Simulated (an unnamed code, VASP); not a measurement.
One calculation of PdPt3Se8, two programs

```xyz
12
Lattice="3.7516 0.0000 0.0000 -1.8758 3.2489 0.0000 0.0000 0.0000 25.0014" Properties=species:S:1:pos:R:3 pbc="T T T"
Pd    0.0000    0.0000    0.0000
Pt    0.0000    0.0000    6.1157
Pt    0.0000    0.0000   12.5007
Pt    0.0000    0.0000   18.8857
Se    0.0000    2.1660    1.3024
Se    0.0000    2.1660    7.4236
Se    0.0000    2.1660   13.8075
Se    0.0000    2.1660   20.1919
Se    1.8758    1.0830    4.8095
Se    1.8758    1.0830   11.1940
Se    1.8758    1.0830   17.5779
Se    1.8758    1.0830   23.6991
```

Alike in both runs: functional PBE; k mesh 12 × 12 × 2; occupations gaussian, width 0.01 eV; no spin polarisation.

The unnamed code relaxed the structure, and its values are those at the end. VASP's run is a single point on that final structure, the one shown.

|  | VASP | unnamed code |
| --- | --- | --- |
| version | VASP 6.6.1 | unnamed code |
| potentials or method | VASP PAW PBE potentials, release 64 (Pd, Pt, Se), cutoff 500 eV | scalar-relativistic, plane waves, PAW |
| valence electrons in the cell | 88 | 200 |

VASP gave:

- gap on the k mesh at the Fermi level (eV): 0.41
- least direct gap on the mesh (eV): 0.68
- pressure (GPa): 0.0

Question: Which values does the unnamed code return?

Answer: gap on the k mesh at the Fermi level (eV): 0.42; least direct gap on the mesh (eV): 0.69; pressure (GPa): 0.0.

VASP's potentials hold 88 valence electrons a cell and the unnamed code's 200, so a difference there can come from the potentials and not from the codes.

Spin-orbit coupling is off throughout.

Time and hardware:

- unnamed code: 6.3 min of wall time on 4 threads of an Intel Xeon at 2.7 GHz, started by `dft run input.yaml --threads 4 --pin off --max-ram 8192MiB --backend cpu --events-out ev --progress --plain --runs-dir out`.

Each run was timed once on a host shared with other jobs, which can slow it. The unnamed code's time covers its whole relaxation, of 11 steps. The unnamed code was a development build. These times show the scale of the cost.
